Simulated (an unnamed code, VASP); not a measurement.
Ge15Pt: VASP beside the unnamed code

Contents of INCAR:

```
SYSTEM = Ge15Pt
PREC = Accurate
ENCUT = 520
EDIFF = 1E-6
ISMEAR = 0
SIGMA = 0.05
LREAL = Auto
LASPH = .True.
NELM = 150
ALGO = Normal
ISIF = 2
LWAVE = .False.
LCHARG = .False.
ISPIN = 2
MAGMOM = 0 0 0 0 0 0 0 0 0 0 0 0 0 0 0 0
LORBIT = 11
LMAXMIX = 4
LDAU = .True.
LDAUTYPE = 2
LDAUL = 2 -1
LDAUU = 2 0
LDAUJ = 0 0
LDAUPRINT = 1
GGA = PS
NBANDS = 128
```

KPOINTS

```
Automatic mesh
0
Gamma
  3 3 3
  0 0 0
```

File POSCAR:

```
Ge15Pt
1.0
    0.0000000000      5.6575400000      5.6575400000
    5.6575400000      0.0000000000      5.6575400000
    5.6575400000      5.6575400000      0.0000000000
Pt Ge
1 15
Direct
    1.0000000000      0.0000000000      0.0000000000
    0.0002878560      0.0002878560      0.4997121440
    0.0002878560      0.4997121440      0.0002878560
    0.0002878560      0.4997121440      0.4997121440
    0.4997121440      0.0002878560      0.0002878560
    0.4997121440      0.0002878560      0.4997121440
    0.4997121440      0.4997121440      0.0002878560
    0.5000000000      0.5000000000      0.5000000000
    0.1226655573      0.1226655573      0.1226655573
    0.1226655573      0.1226655573      0.6320033282
    0.1226655573      0.6320033282      0.1226655573
    0.1236602478      0.6254465841      0.6254465841
    0.6320033282      0.1226655573      0.1226655573
    0.6254465841      0.1236602478      0.6254465841
    0.6254465841      0.6254465841      0.1236602478
    0.6254465841      0.6254465841      0.6254465841
```

Input for the unnamed code:

```yaml
crystal:
  lattice:
    - [0.0, 5.65754, 5.65754]
    - [5.65754, 0.0, 5.65754]
    - [5.65754, 5.65754, 0.0]
  atoms:
    - { symbol: Pt, position: [1.0, 0.0, 0.0], spin: 2.0 }
    - { symbol: Ge, position: [0.000287856, 0.000287856, 0.499712144] }
    - { symbol: Ge, position: [0.000287856, 0.499712144, 0.000287856] }
    - { symbol: Ge, position: [0.000287856, 0.499712144, 0.499712144] }
    - { symbol: Ge, position: [0.499712144, 0.000287856, 0.000287856] }
    - { symbol: Ge, position: [0.499712144, 0.000287856, 0.499712144] }
    - { symbol: Ge, position: [0.499712144, 0.499712144, 0.000287856] }
    - { symbol: Ge, position: [0.5, 0.5, 0.5] }
    - { symbol: Ge, position: [0.1226655573, 0.1226655573, 0.1226655573] }
    - { symbol: Ge, position: [0.1226655573, 0.1226655573, 0.6320033282] }
    - { symbol: Ge, position: [0.1226655573, 0.6320033282, 0.1226655573] }
    - { symbol: Ge, position: [0.1236602478, 0.6254465841, 0.6254465841] }
    - { symbol: Ge, position: [0.6320033282, 0.1226655573, 0.1226655573] }
    - { symbol: Ge, position: [0.6254465841, 0.1236602478, 0.6254465841] }
    - { symbol: Ge, position: [0.6254465841, 0.6254465841, 0.1236602478] }
    - { symbol: Ge, position: [0.6254465841, 0.6254465841, 0.6254465841] }
basis:
  ecutwfc: 420
  ecutrho_ratio: 4
kpoints:
  mp_grid: { grid: [3, 3, 3] }
hamiltonian:
  xc: pbesol
  hubbard:
    sites:
      - { site: 0, l: d, u_eff: 2.0, starting_ns: [{ spin: up, occupation_matrix: s0up }, { spin: down, occupation_matrix: s0down }] }
    occupation_matrices:
      s0up:
        matrix:
          - [0.97, 0.0, 0.0, 0.0, 0.0]
          - [0.0, 0.97, 0.0, 0.0, 0.0]
          - [0.0, 0.0, 0.97, 0.0, 0.0]
          - [0.0, 0.0, 0.0, 0.97, 0.0]
          - [0.0, 0.0, 0.0, 0.0, 0.02]
      s0down:
        matrix:
          - [0.02, 0.0, 0.0, 0.0, 0.0]
          - [0.0, 0.97, 0.0, 0.0, 0.0]
          - [0.0, 0.0, 0.02, 0.0, 0.0]
          - [0.0, 0.0, 0.0, 0.97, 0.0]
          - [0.0, 0.0, 0.0, 0.0, 0.02]
    ns_hold: until_converged
scf:
  occupations: { method: gaussian, width: 0.05 }
  lower_state_search: "off"
  max_iter: 150
output:
  forces: true
  stress: true
  eigenvalues: true
  populations: true
  hubbard: { sites: [{ site: 0, l: d }] }
magnetization:
  spin_polarized: true
```

Alike in both runs: task single point; functional PBEsol; k mesh 3 × 3 × 3; occupations gaussian, width 0.05 eV; collinear spin; Hubbard terms Pt d U = 2.0 eV.

|  | VASP | unnamed code |
| --- | --- | --- |
| version | VASP 6.6.1 | unnamed code |
| potentials or method | VASP PAW PBE potentials, release 64 (Pt, Ge_d) | scalar-relativistic, plane waves, PAW |
| plane-wave cutoff (eV) | 520 | 420 |
| valence electrons in the cell | 220 | 228 |

```csv
,VASP,unnamed code,unnamed code less VASP
gap on the k mesh at the Fermi level (eV),none,none,-
pressure (GPa),0.1,0.4,+0.27
rms of the force components (eV/Å),0.041,0.006,-0.0347
```

VASP's potentials were made for PBE, not for PBEsol. The programs project onto different local orbitals, so the same U acts differently, and such runs can settle in different states. Atom by atom the forces differ by 0.042 eV/Å (rms over components). A gap of «none» marks a metal or a gap that the smearing closes. VASP's potentials hold 220 valence electrons a cell and the unnamed code's 228, so a difference there can come from the potentials and not from the codes. The unnamed code's warnings: filled band counts differ across k points, seeded moment not kept, specified occupation not kept, symmetry narrowed by occupation matrices.

Neither program's run includes spin-orbit coupling.

Time and hardware:

|  | VASP | unnamed code |
| --- | --- | --- |
| wall time | not given | 108 s |
| run on | 1 core | 4 threads |
| processor | Intel Xeon 6975P-C (Granite Rapids) | Arm Neoverse V2 |
| launch command | `mpirun -np 1 vasp_std > vasp.out` | `dft run input.yaml --threads 4 --pin off --max-ram 8192MiB --backend cpu --events-out ev --progress --plain --runs-dir out` |

Each time is that of a single run on a host shared with other jobs, which can slow it. A run may also have computed things that aren't shown. The unnamed code was a development build. These times show the scale of the cost.
